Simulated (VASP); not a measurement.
Al3GaAs4, 8 atoms in the cell. Symmetry: P-4m2, No. 115, tetragonal system. Conventional cell: a = 4.055 Å, b = 4.055 Å, c = 11.456 Å, α = 90.00°, β = 90.00°, γ = 90.00°. Al (site symmetry 2mm) has 4 As at 2.48 Å within 3.3 Å. Al (site symmetry -4m2) has 4 As at 2.48 Å within 3.3 Å. Ga (site symmetry -4m2) has 4 As at 2.49 Å within 3.3 Å. As (site symmetry 2mm) has 4 Al at 2.48 Å within 3.3 Å. As (site symmetry 2mm) has 2 Al at 2.48 Å and 2 Ga at 2.49 Å within 3.3 Å. 

| Item | Value |
| --- | --- |
| Program | VASP 6.6.1 |
| Task | single point |
| Functional | PBE |
| Potentials or basis | VASP PAW PBE potentials, release 64 (Al, Ga_d, As) |
| Cutoff | 520 eV |
| k mesh | 8 × 8 × 4 |
| Occupations | gaussian, width 0.02 eV |
| Spin | no spin polarisation |
| Dipole correction | no |
| k mesh for the DOS | 12 × 12 × 6 |
| Occupations for the DOS | tetrahedron |
| Further INCAR settings | ALGO = Normal; EDIFF = 1e-06 |

Potentials or basis: VASP PAW PBE potentials, release 64 (Al, Ga_d, As).

Launch:

```bash
$ cat potpaw_PBE.64/Al/POTCAR potpaw_PBE.64/Ga_d/POTCAR potpaw_PBE.64/As/POTCAR > POTCAR
$ cp INCAR.step1 INCAR
$ cp KPOINTS.step1 KPOINTS
$ mpirun -np 1 vasp_std > vasp.out
$ cp INCAR.step2 INCAR
$ cp KPOINTS.step2 KPOINTS
$ mpirun -np 1 vasp_std > vasp.out
```

Hardware: 1 thread of AMD EPYC 9R45 96-Core Processor (Zen 5), with other jobs on the host.

**Question.** How long does it take, and how much memory?

**Answer.** It took 4.7 min on 1 thread of AMD EPYC 9R45 96-Core Processor (Zen 5), with other jobs on the host, peak memory 0.61 GiB. Counts: k points 112.
